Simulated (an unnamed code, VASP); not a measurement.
**One calculation of WSe2, two programs**

INCAR

```
SYSTEM = WSe2
  ALGO = Normal
  DIPOL = 0.5 0.5 0.426
  EDIFF = 1E-6
  ENCUT = 400
  GGA = PS
  GGA_COMPAT = .False.
  IDIPOL = 3
  ISIF = 2
  ISMEAR = 0
  IVDW = 13
  LASPH = .True.
  LCHARG = .True.
  LDIPOL = .True.
  LELF = .True.
  LREAL = .False.
  LVACPOTAV = .True.
  LVHAR = .True.
  LWAVE = .False.
  NBANDS = 20
  NELM = 120
  NELMDL = -8
  PREC = Accurate
  SIGMA = 0.04
```

KPOINTS

```
k-points
0
Gamma
  12 12 1
  0 0 0
```

POSCAR

```
WSe2
1.0
    3.3562574166      0.0000000000      0.0000000000
   -1.6781287083      2.9066041844      0.0000000000
    0.0000000000      0.0000000000     21.5600000000
Se W
2 1
Direct
    0.6666666667      0.3333333333      0.3502671930
    0.6666666667      0.3333333333      0.5022676583
    0.3333333333      0.6666666667      0.4262646909
```

Input for the unnamed code:

```yaml
crystal:
  lattice:
    - [3.3562574166, 0.0, 0.0]
    - [-1.6781287083, 2.9066041844, 0.0]
    - [0.0, 0.0, 21.56]
  atoms:
    - { symbol: Se, position: [0.6666666667, 0.3333333333, 0.350267193] }
    - { symbol: W, position: [0.3333333333, 0.6666666667, 0.4262646909] }
    - { symbol: Se, position: [0.6666666667, 0.3333333333, 0.5022676583] }
basis:
  ecutwfc: 420
kpoints:
  mp_grid: { grid: [12, 12, 1] }
hamiltonian:
  xc: pbesol
  dispersion: d4
  pseudopotentials: { kind: paw, paw: { folder: soft_1 } }
scf:
  occupations: { method: gaussian, width: 0.04 }
  n_extra_bands: 7
  max_iter: 160
output:
  forces: true
  eigenvalues: true
  write_density: true
  write_potential: true
  elf: true
  volumetric_format: npy
efield:
  axis: 3
  dipole_correction: true
```

Alike in both runs: task single point; functional PBEsol; dispersion D4; k mesh 12 × 12 × 1; occupations gaussian, width 0.04 eV; no spin polarisation.

|  | VASP | unnamed code |
| --- | --- | --- |
| version | VASP 6.6.1 | unnamed code |
| potentials or method | VASP PAW PBE potentials, release 64 (Se, W_sv), cutoff 400 eV | scalar-relativistic, plane waves, PAW |
| valence electrons in the cell | 26 | 46 |

The unnamed code gave:

| Item | Value |
| --- | --- |
| gap on the k mesh at the Fermi level (eV) | 1.37 |
| least direct gap on the mesh (eV) | 1.37 |
| rms of the force components (eV/Å) | 0.001 |

Q: Estimate VASP's values.

A: gap on the k mesh at the Fermi level (eV): 1.36; least direct gap on the mesh (eV): 1.36; rms of the force components (eV/Å): 0.026.

VASP's potentials were made for PBE, not for PBEsol, and the unnamed code warns of the same on its side. VASP's potentials hold 26 valence electrons a cell and the unnamed code's 46, so a difference there can come from the potentials and not from the codes.

Spin-orbit coupling is off throughout.

Run times:

|  | unnamed code | VASP |
| --- | --- | --- |
| wall time | 8.9 s | not given |
| run on | 2 threads | 1 core |
| processor | Arm Neoverse V2 | Intel Xeon 8259CL |
| launch command | `dft run input.yaml --threads 2 --pin off --max-ram 5120MiB --backend cpu --events-out ev --progress --plain --runs-dir out` | `mpirun -np 1 vasp_std > vasp.out` |

Each time is that of a single run on a shared host, so it is rough. A run may also have computed things that aren't shown. The unnamed code was a development build.
